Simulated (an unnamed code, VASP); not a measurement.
Al2InN3: VASP beside the unnamed code

The input POSCAR:

```
Al2InN3
1.0
    3.2899724864      0.0000000000      0.0000000000
   -1.6449862432      2.8491997510      0.0000000000
    0.0000000000      0.0000000000      8.1812435499
Al In N
2 1 3
Direct
    0.0000000000      0.0000000000     -0.0100934917
    0.6666666667      0.3333333333      0.6798428382
    0.3333333333      0.6666666667      0.3364989800
    0.6666666667      0.3333333333      0.9149471465
    0.3333333333      0.6666666667      0.6078091099
    0.0000000000      0.0000000000      0.2209954171
```

The input INCAR.step1:

```
PREC     = Accurate       # precision mode
ENCUT    = 520            # plane-wave cutoff, eV
ISMEAR   = 0              # smearing method
SIGMA    = 0.01           # smearing width, eV
LREAL    = False          # projectors in reciprocal space
LASPH    = True           # aspherical terms in the spheres
NELM     = 60             # most SCF steps
NBANDS   = 26             # bands
GGA      = PE             # functional
ALGO     = Normal         # electronic algorithm
EDIFF    = 1E-4           # SCF threshold, eV
LWAVE    = True           # write WAVECAR
LCHARG   = False          # write CHGCAR
```

File INCAR.step2:

```
PREC     = Accurate       # precision mode
ENCUT    = 520            # plane-wave cutoff, eV
EDIFF    = 1E-6           # SCF threshold, eV
ISMEAR   = 0              # smearing method
SIGMA    = 0.01           # smearing width, eV
LREAL    = False          # projectors in reciprocal space
LASPH    = True           # aspherical terms in the spheres
NELM     = 60             # most SCF steps
ALGO     = Normal         # electronic algorithm
ISIF     = 2              # what is computed and relaxed
LWAVE    = False          # write WAVECAR
LCHARG   = True           # write CHGCAR
METAGGA  = R2SCAN         # meta-GGA
LMIXTAU  = True         
LELF     = True           # ELF
LVHAR    = True         
NBANDS   = 26             # bands
ISTART   = 1
```

KPOINTS

```
Automatic mesh
0
Gamma
  9 9 4
```

Input for the unnamed code:

```yaml
crystal:
  lattice:
    - [3.2899724864, 0.0, 0.0]
    - [-1.6449862432, 2.849199751, 0.0]
    - [0.0, 0.0, 8.1812435499]
  atoms:
    - { symbol: Al, position: [0.0, 0.0, -0.0100934917] }
    - { symbol: Al, position: [0.6666666667, 0.3333333333, 0.6798428382] }
    - { symbol: In, position: [0.3333333333, 0.6666666667, 0.33649898] }
    - { symbol: "N", position: [0.6666666667, 0.3333333333, 0.9149471465] }
    - { symbol: "N", position: [0.3333333333, 0.6666666667, 0.6078091099] }
    - { symbol: "N", position: [0.0, 0.0, 0.2209954171] }
kpoints:
  mp_grid: { grid: [9, 9, 4] }
hamiltonian:
  xc: r2scan
scf:
  occupations: { method: fixed }
  n_extra_bands: 5
output:
  forces: true
  stress: true
  eigenvalues: true
```

Alike in both runs: task single point; functional r2SCAN; k mesh 9 × 9 × 4; no spin polarisation.

|  | VASP | unnamed code |
| --- | --- | --- |
| version | VASP 6.6.1 | unnamed code |
| potentials or method | VASP PAW PBE potentials, release 64 (Al, In_d, N) | plane waves, PAW |
| plane-wave cutoff (eV) | 520 | 500 |
| occupations | gaussian, width 0.01 eV | fixed |
| valence electrons in the cell | 34 | 34 |

|  | VASP | unnamed code | unnamed code less VASP |
| --- | --- | --- | --- |
| gap on the k mesh at the Fermi level (eV) | 1.34 | 1.34 | -0.002 |
| pressure (GPa) | -9.6 | -9.5 | +0.03 |
| traceless stress, the component that is largest in VASP (GPa) | -0.50 | -0.47 | +0.032 |
| rms of the force components (eV/Å) | 0.097 | 0.097 | -0.0007 |

VASP's potentials were made for PBE, not for r2SCAN. Atom by atom the forces differ by 0.013 eV/Å (rms over components).

How long it took:

|  | VASP | unnamed code |
| --- | --- | --- |
| wall time | not given | 7.9 s |
| run on | 1 core | 2 threads |
| processor | Intel Xeon 8259CL | Arm Neoverse V2 |
| launch command | `mpirun -np 1 vasp_std > vasp.out` | `dft run input.yaml --threads 2 --pin off --max-ram 3686MiB --backend cpu --events-out ev --progress --plain --runs-dir out` |

Each run was timed once on a shared host, so it is rough. A run may also have computed things that aren't shown. The unnamed code was a development build. These times show the scale of the cost.
